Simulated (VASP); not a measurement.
CdS, 2 atoms in the cell. The structure is cubic, space group Fm-3m (No. 225). The conventional cell has a = 5.454 Å, b = 5.454 Å, c = 5.454 Å, α = 90.00°, β = 90.00°, γ = 90.00°. Within 3.6 Å of Cd (site symmetry m-3m) lie 6 S at 2.73 Å. Within 3.6 Å of S (site symmetry m-3m) lie 6 Cd at 2.73 Å. 

```yaml
Program: VASP 6.6.1
Task: single point
Functional: PBE-based screened hybrid with 75 % exact exchange
Potentials_or_basis: VASP PAW PBE potentials, release 64 (Cd, S)
Cutoff: 520 eV
k_mesh: 4 × 4 × 4
Occupations: gaussian, width 0.01 eV
Spin: no spin polarisation
Dipole_correction: no
Grid_for_exact_exchange_PRECFOCK: Normal
Share_of_exact_exchange: 0.75
Further_INCAR_settings: ALGO = Normal; EDIFF = 1e-06; NBANDS = 16
Screening_parameter: 0.5 1/Å
```

Potentials or basis: VASP PAW PBE potentials, release 64 (Cd, S).

Command:

```bash
$ cat potpaw_PBE.64/Cd/POTCAR potpaw_PBE.64/S/POTCAR > POTCAR
$ cp INCAR.step1 INCAR
$ mpirun -np 1 vasp_std > vasp.out
$ cp INCAR.step2 INCAR
$ mpirun -np 1 vasp_std > vasp.out
```

Hardware: 1 thread of Intel(R) Xeon(R) Platinum 8488C (Sapphire Rapids), on a shared host.

Question: How long does it take, and how much memory?

Answer: Wall time 4.9 min on 1 thread of Intel(R) Xeon(R) Platinum 8488C (Sapphire Rapids), on a shared host, peak memory 0.27 GiB. Counts: k points 8.
